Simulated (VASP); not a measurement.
Wanted: the native input for a VASP 6.6.1 run.

```yaml
Task: electric field gradients
Functional: PBE
Potentials_or_basis: VASP PAW PBE potentials, release 64 (Cu)
Cutoff: 520 eV
k_mesh: 20 × 20 × 20
Occupations: fermi-dirac, width 0.03 eV
Spin: no spin polarisation
Dipole_correction: no
Further_INCAR_settings: ALGO = Normal; EDIFF = 1e-08; NBANDS = 12
```

The structure of Cu lies in POSCAR:

```
Cu
1.0
    0.0000000000      1.8148843201      1.8148843201
    1.8148843201      0.0000000000      1.8148843201
    1.8148843201      1.8148843201      0.0000000000
Cu
1
Direct
    0.0000000000      0.0000000000      0.0000000000
```

One way to write it, as run:

INCAR

```
ALGO = Normal
EDIFF = 1E-8
ENCUT = 520
GGA = PE
ISIF = 2
ISMEAR = -1
LASPH = True
LCHARG = False
LEFG = True
LREAL = False
LWAVE = False
NBANDS = 12
NELM = 60
PREC = Accurate
SIGMA = 0.03
```

KPOINTS

```
k-points
0
Gamma
  20 20 20
```

Potentials or basis: VASP PAW PBE potentials, release 64 (Cu).

Run with:

```bash
$ cat potpaw_PBE.64/Cu/POTCAR > POTCAR
$ mpirun -np 1 vasp_std > vasp.out
```

Results of the run:

The pressure is 0.5 GPa and the band gap on the k mesh is zero (an odd number of electrons rules out a gap without spin polarisation). The largest electric field gradient by atom is zero within the noise of the run.

Run time: 54 s on 1 thread of Intel Xeon 8259CL, on a shared host, peak memory 0.15 GiB.
